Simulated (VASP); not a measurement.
# Ga2O3 (C2/m) in VASP: single point with PBE

Aim: the single point of Ga2O3 with PBE.

Everything below comes from runs of VASP 6.6.1. Logs are shortened: lines on timing, memory, paths and dates and some standing lists are left out, and cuts for length are marked.

## (1) The cell of the first run

The structure is monoclinic, space group C2/m (No. 12). The conventional cell has a = 12.454 Å, b = 3.083 Å, c = 5.878 Å, α = 90.00°, β = 103.70°, γ = 90.00°. Within 2.6 Å of Ga (site symmetry m) lie 6 O at 1.97 to 2.11 Å. Within 2.5 Å of Ga (site symmetry m) lie 4 O at 1.86 to 1.90 Å. O (site symmetry m) has 3 Ga at 1.86 to 1.97 Å within 2.5 Å. Within 2.5 Å of O (site symmetry m) lie 4 Ga at 1.90 to 2.11 Å. Within 2.5 Å of O (site symmetry m) lie 3 Ga at 1.86 to 1.97 Å.

## (2) Single point, PBE

File INCAR:

```
  PREC = Accurate
  ENCUT = 520
  EDIFF = 1E-6
  ISMEAR = 0
  SIGMA = 0.01
  LREAL = Auto
  LASPH = T
  NELM = 80
  ALGO = Normal
  ISIF = 2
  LWAVE = F
  LCHARG = F
  GGA = PE
  NBANDS = 104
```

File KPOINTS:

```
Automatic mesh
0
Gamma
  2 2 2
  0.5 0.5 0.5
```

File POSCAR:

```
Ga2O3
1.0
    0.0000000000      6.1665861508      0.0000000000
    6.2270969294      1.5416465377      0.0062237302
    1.3979837218      3.0832930754     -5.7089372605
Ga O
8 12
Direct
    0.6721631939      0.6829939244      0.3141766500
    0.1721631939      0.6829939244      0.3141766500
    0.3278368061      0.3170060756      0.6858233500
    0.8278368061      0.3170060756      0.6858233500
    0.1475992840      0.8201473953      0.7947277344
    0.6475992840      0.8201473953      0.7947277344
    0.8524007160      0.1798526047      0.2052722656
    0.3524007160      0.1798526047      0.2052722656
    0.6196680800      0.0079505918      0.2566885440
    0.1196680800      0.0079505918      0.2566885440
    0.3803319200      0.9920494082      0.7433114560
    0.8803319200      0.9920494082      0.7433114560
    0.3046805201      0.6526094316      0.5643342441
    0.8046805201      0.6526094316      0.5643342441
    0.6953194799      0.3473905684      0.4356657559
    0.1953194799      0.3473905684      0.4356657559
    0.4728463940      0.3270182639      0.8907980800
    0.9728463940      0.3270182639      0.8907980800
    0.5271536060      0.6729817361      0.1092019200
    0.0271536060      0.6729817361      0.1092019200
```

Potentials or basis: VASP PAW PBE potentials, release 64 (Ga_d, O).

Command:

```sh
$ cat potpaw_PBE.64/Ga_d/POTCAR potpaw_PBE.64/O/POTCAR > POTCAR
$ mpirun -np 1 vasp_std > vasp.out
```

OUTCAR:

```text
PREC = Accurate
   ENCUT = 520
   EDIFF = 1E-6
   ISMEAR = 0
   LREAL = Auto
   LASPH = T
   NELM = 80
   ISIF = 2
   GGA = PE

 ion  position               nearest neighbor table
   1  0.672  0.683  0.314-  19 1.97  20 1.97   9 1.97  15 2.04  13 2.11  14 2.11
   2  0.172  0.683  0.314-  20 1.97  19 1.97  10 1.97  16 2.04  14 2.11  13 2.11
   3  0.328  0.317  0.686-  17 1.97  18 1.97  11 1.97  13 2.04  15 2.11  16 2.11
   4  0.828  0.317  0.686-  18 1.97  17 1.97  12 1.97  14 2.04  16 2.11  15 2.11
   5  0.148  0.820  0.795-  20 1.86  12 1.86  11 1.86  13 1.90
   6  0.648  0.820  0.795-  19 1.86  11 1.86  12 1.86  14 1.90
   7  0.852  0.180  0.205-  18 1.86  10 1.86   9 1.86  15 1.90
   8  0.352  0.180  0.205-  17 1.86   9 1.86  10 1.86  16 1.90
   9  0.620  0.008  0.257-   8 1.86   7 1.86   1 1.97
  10  0.120  0.008  0.257-   7 1.86   8 1.86   2 1.97
  11  0.380  0.992  0.743-   6 1.86   5 1.86   3 1.97
  12  0.880  0.992  0.743-   5 1.86   6 1.86   4 1.97
  13  0.305  0.653  0.564-   5 1.90   3 2.04   1 2.11   2 2.11
  14  0.805  0.653  0.564-   6 1.90   4 2.04   2 2.11   1 2.11
  15  0.695  0.347  0.436-   7 1.90   1 2.04   3 2.11   4 2.11
  16  0.195  0.347  0.436-   8 1.90   2 2.04   4 2.11   3 2.11
  17  0.473  0.327  0.891-   8 1.86   3 1.97   4 1.97
  18  0.973  0.327  0.891-   7 1.86   4 1.97   3 1.97
  19  0.527  0.673  0.109-   6 1.86   1 1.97   2 1.97
  20  0.027  0.673  0.109-   5 1.86   2 1.97   1 1.97

  LATTYP: Found a triclinic cell.
 ALAT       =     9.6456969988
 B/A-ratio  =     1.0974326160
 C/A-ratio  =     1.1361869613
 COS(alpha) =     0.0037586421
 COS(beta)  =     0.5437147837
 COS(gamma) =     0.8181102089

  Lattice vectors:

 A1 = (  -7.6250806512,   1.5416465377,   5.7027135303)
 A2 = (  -7.6250806512,  -4.6249396131,   5.7027135303)
 A3 = (  -1.3979837218,   9.2498792262,   5.7089372605)

Analysis of symmetry for initial positions (statically):
=====================================================================
 Subroutine PRICEL returns following result:

  LATTYP: Found a base centered monoclinic cell.
 ALAT       =    12.4542000792
 B/A-ratio  =     0.2475705429
 C/A-ratio  =     0.4719381405
 COS(beta)  =    -0.2368780330

  Lattice vectors:

 A1 = (  -6.2270969294,  -1.5416465377,  -0.0062237302)
 A2 = (  -6.2270969294,   1.5416465377,  -0.0062237302)
 A3 = (   1.3979837218,   0.0000000000,  -5.7089372605)

   2 primitive cells build up your supercell.

 Routine SETGRP: Setting up the symmetry group for a
 triclinic supercell.

 Subroutine GETGRP returns: Found  2 space group operations
 (whereof  2 operations were pure point group operations)
 out of a pool of  2 trial point group operations.

The static configuration has the point symmetry S_2 .

Analysis of symmetry for dynamics (positions and initial velocities):
=====================================================================
 Subroutine PRICEL returns following result:

  LATTYP: Found a base centered monoclinic cell.
 ALAT       =    12.4542000792
 B/A-ratio  =     0.2475705429
 C/A-ratio  =     0.4719381405
 COS(beta)  =    -0.2368780330

  Lattice vectors:

 A1 = (  -6.2270969294,  -1.5416465377,  -0.0062237302)
 A2 = (  -6.2270969294,   1.5416465377,  -0.0062237302)
 A3 = (   1.3979837218,   0.0000000000,  -5.7089372605)

   2 primitive cells build up your supercell.

 Routine SETGRP: Setting up the symmetry group for a
 triclinic supercell.

 Subroutine GETGRP returns: Found  2 space group operations
 (whereof  2 operations were pure point group operations)
 out of a pool of  2 trial point group operations.

The dynamic configuration has the point symmetry S_2 .

 Subroutine INISYM returns: Found  2 space group operations
 (whereof  2 operations are pure point group operations),
 and found     2 'primitive' translations

----------------------------------------------------------------------------------------

                                     Primitive cell

  volume of cell :     109.6382

  direct lattice vectors                    reciprocal lattice vectors
    -6.227096929 -1.541646538 -0.006223730    -0.080274591 -0.324328559 -0.019657349
    -6.227096929  1.541646538 -0.006223730    -0.080274591  0.324328559 -0.019657349
     1.397983722  0.000000000 -5.708937260     0.000175026  0.000000000 -0.175121090

  length of vectors
     6.415095397  6.415095397  5.877612026     0.334693047  0.334693047  0.175121177

  position of ions in fractional coordinates (direct lattice)
     0.658503038  0.658503038  0.314176650
     0.341496962  0.341496962  0.685823350
     0.089926302  0.089926302  0.794727734
     0.910073698  0.910073698  0.205272266
     0.496024704  0.496024704  0.256688544
     0.503975296  0.503975296  0.743311456
     0.173695284  0.173695284  0.564334244
     0.826304716  0.826304716  0.435665756
     0.836490868  0.836490868  0.890798080
     0.163509132  0.163509132  0.109201920

  ion indices of the primitive-cell ions
   primitive index   ion index
                 1           1
                 2           4
                 3           6
                 4           7
                 5           9
                 6          12
                 7          14
                 8          15
                 9          17
                10          19

----------------------------------------------------------------------------------------

 KPOINTS: Automatic mesh

Automatic generation of k-mesh.
 Grid dimensions read from file:
 generate k-points for:    2    2    2

 Generating k-lattice:

  Cartesian coordinates                     Fractional coordinates (reciprocal lattice)
    -0.020112404  0.081082140  0.038865935     0.500000000  0.000000000  0.000000000
     0.080274591  0.000000000  0.019657349     0.000000000  0.500000000  0.000000000
     0.000087513  0.000000000 -0.087560545     0.000000000  0.000000000  0.500000000

  Length of vectors
     0.092137848  0.082646363  0.087560589

  Shift w.r.t. Gamma in fractional coordinates (k-lattice)
     0.500000000  0.500000000  0.500000000

 Subroutine IBZKPT returns following result:
 ===========================================

 Found      4 irreducible k-points:

 Following reciprocal coordinates:
            Coordinates               Weight
  0.250000  0.250000  0.250000      2.000000
 -0.250000  0.250000  0.250000      2.000000
  0.250000 -0.250000  0.250000      2.000000
 -0.250000 -0.250000  0.250000      2.000000
   k-points           NKPTS =      4   k-points in BZ     NKDIM =      4   number of bands    NBANDS=    104
   number of dos      NEDOS =    301   number of ions     NIONS =     20
   total plane-waves  NPLWV = 115200
   dimension x,y,z NGX =    48 NGY =   48 NGZ =   50
   dimension x,y,z NGXF=    96 NGYF=   96 NGZF=  100
   ions per type =               8  12
   NGX,Y,Z   is equivalent  to a cutoff of  12.94, 12.44, 12.52 a.u.
   NGXF,Y,Z  is equivalent  to a cutoff of  25.88, 24.88, 25.05 a.u.
 SYSTEM =  unknown system
   PREC   = accura    normal or accurate (medium, high low for compatibility)
   ISTART =      0    job   : 0-new  1-cont  2-samecut
   ICHARG =      2    charge: 1-file 2-atom 10-const
   ISPIN  =      1    spin polarized calculation?
   LNONCOLLINEAR =      F non collinear calculations
   LSORBIT =      F    spin-orbit coupling
   LASPH  =      T    aspherical Exc in radial PAW
   ENCUT  =  520.0 eV  38.22 Ry    6.18 a.u.  11.47 11.93 12.34*2*pi/ulx,y,z
   NELM   =     80;   NELMIN=  2; NELMDL= -5     # of ELM steps
   EDIFF  = 0.1E-05   stopping-criterion for ELM
   LREAL  =      T    real-space projection
   EDIFFG = 0.1E-04   stopping-criterion for IOM
   NSW    =      0    number of steps for IOM
   IBRION =     -1    ionic relax: 0-MD 1-quasi-New 2-CG
   NFREE  =      0    steps in history (QN), initial steepest desc. (CG)
   ISIF   =      2    stress and relaxation
   ISYM   =      2    0-nonsym 1-usesym 2-fastsym
   POTIM  = 0.5000    time-step for ionic-motion
   TEBEG  =    0.0;   TEEND  =   0.0 temperature during run
   PSTRESS=    0.0 pullay stress
   NELECT =     176.0000    total number of electrons
   NUPDOWN=      -1.0000    fix difference up-down
   EMIN   =  10.00;   EMAX   =-10.00  energy-range for DOS
   EFERMI =   0.00;   METHOD = LEGACY
   ISMEAR =     0;   SIGMA  =   0.01  broadening in eV -4-tet -1-fermi 0-gaus
   EFERMI_NEDOS =   21; number of points for ismear=-14 and -15
   IALGO  =     38    algorithm
   IMIX   =      4    mixing-type and parameters
     AMIX     =   0.40;   BMIX     =  1.00
     AMIX_MAG =   1.60;   BMIX_MAG =  1.00
  volume/ion in A,a.u.               =      10.96        73.99
  Fermi-wavevector in a.u.,A,eV,Ry     =   1.521417  2.875062 31.493556  2.314711
  Thomas-Fermi vector in A             =   2.630135
   LORBIT       =      0    0 simple, 1 ext, 2 COOP (PROOUT), +10 PAW based schemes
   GGA     = PE    functional components
   LHFCALC =     F    Hartree Fock is set to
   AEXX    =    0.0000 exact exchange contribution
   IVDW    =     0    specifies the selected vdW correction
   LEPSILON=     F    determine dielectric tensor
   LRPA    =     F    only Hartree local field effects (RPA)
 non-spin polarized calculation
 Gauss-broadening in eV      SIGMA  =   0.01
  energy-cutoff  :      520.00
  volume of cell :      219.28
 maximum number of plane-waves:      5913
 NGX is ok and might be reduce to    48

 number of electron     175.9999992 magnetization

 Free energy of the ion-electron system (eV)
  ---------------------------------------------------
  ext. energy  EPLUGINS =         0.00000000
  ---------------------------------------------------
  free energy    TOTEN  =      -119.39659357 eV

  energy without entropy =     -119.39659357  energy(sigma->0) =     -119.39659357

 E-fermi :   3.4822     XC(G=0): -11.3746

 val. band max:        3.3754462945   @ k =  -0.2500   0.2500   0.2500
 cond. band min:       6.6704175652   @ k =   0.2500   0.2500   0.2500
 fundamental gap:      3.2949712708
 Fermi energy:         3.4822460262

 k-point     1 :       0.2500    0.2500    0.2500
  band No.  band energies     occupation
      1     -15.0215      2.00000
      2     -14.1937      2.00000
      3     -14.1669      2.00000
      4     -14.1082      2.00000
      5     -14.0999      2.00000
      6     -13.9317      2.00000
[... 401 lines left out ...]
     99      11.8931      0.00000
    100      12.3375      0.00000
 [bands above 100 left out]

------------------------ aborting loop because EDIFF is reached ----------------------------------------

  FORCE on cell =-STRESS in cart. coord.  units (eV):
  Direction    XX          YY          ZZ          XY          YZ          ZX
  --------------------------------------------------------------------------------------
  -------------------------------------------------------------------------------------
  Total        0.8735345      0.7898915      0.8373616     -0.0254229     -0.0111428      0.0522675
  in kB        6.3826150      5.7714649      6.1183123     -0.1857562     -0.0814168      0.3819008
  external PRESSURE =       6.0907974 kB  Pullay stress =       0.0000000 kB

 VOLUME and BASIS-vectors are now :
 -----------------------------------------------------------------------------
  energy-cutoff  :      520.00
  volume of cell :      219.28
      direct lattice vectors                 reciprocal lattice vectors
     0.000000000  6.166586151  0.000000000    -0.040224809  0.162164279  0.077731871
     6.227096929  1.541646538  0.006223730     0.160549182  0.000000000  0.039314698
     1.397983722  3.083293075 -5.708937260     0.000175026  0.000000000 -0.175121090

 POSITION                                       TOTAL-FORCE (eV/Angst)
 -----------------------------------------------------------------------------------
      4.69228      6.16659     -1.78936         0.012010      0.000295      0.000492
      4.69228      3.08329     -1.78936         0.012010      0.000295      0.000492
      2.93280      4.62494     -3.91335        -0.012010     -0.000295     -0.000492
      2.93280      7.70823     -3.91335        -0.012010     -0.000295     -0.000492
      6.21815      4.62494     -4.53195        -0.001820     -0.000595     -0.006998
      6.21815      7.70823     -4.53195        -0.001820     -0.000595     -0.006998
[... 12 lines left out ...]
      4.34339      4.62494     -0.61924        -0.019333     -0.001792      0.016996
      4.34339      1.54165     -0.61924        -0.019333     -0.001792      0.016996
 -----------------------------------------------------------------------------------
    total drift:                                0.000000      0.000000      0.000000

  FREE ENERGIE OF THE ION-ELECTRON SYSTEM (eV)
  ---------------------------------------------------
  free  energy   TOTEN  =      -119.3965935670 eV

  energy  without entropy=     -119.3965935670  energy(sigma->0) =     -119.39659357
```

Wall time 5.2 min (1 thread of Intel Xeon 8481C, shared host); peak memory 0.35 GiB.

What came out:

```yaml
Free_energy: -119.3966 eV
Pressure: 0.6 GPa
Largest_force: 0.026 eV/Å
Band_gap_on_the_k_mesh: 3.29 eV
```

Forces on the atoms (eV/Å):
```
Ga   0.012  0.000  0.000
Ga   0.012  0.000  0.000
Ga  -0.012  0.000  0.000
Ga  -0.012  0.000  0.000
Ga  -0.002 -0.001 -0.007
Ga  -0.002 -0.001 -0.007
Ga   0.002  0.001  0.007
Ga   0.002  0.001  0.007
O   -0.003 -0.001 -0.008
O   -0.003 -0.001 -0.008
O    0.003  0.001  0.008
O    0.003  0.001  0.008
O    0.009  0.004  0.004
O    0.009  0.004  0.004
O   -0.009 -0.004 -0.004
O   -0.009 -0.004 -0.004
O    0.019  0.002 -0.017
O    0.019  0.002 -0.017
O   -0.019 -0.002  0.017
O   -0.019 -0.002  0.017
```

Caveat: the k points lie up to 0.58 Å⁻¹ apart; a shifted mesh leaves out Γ, where band edges can lie.
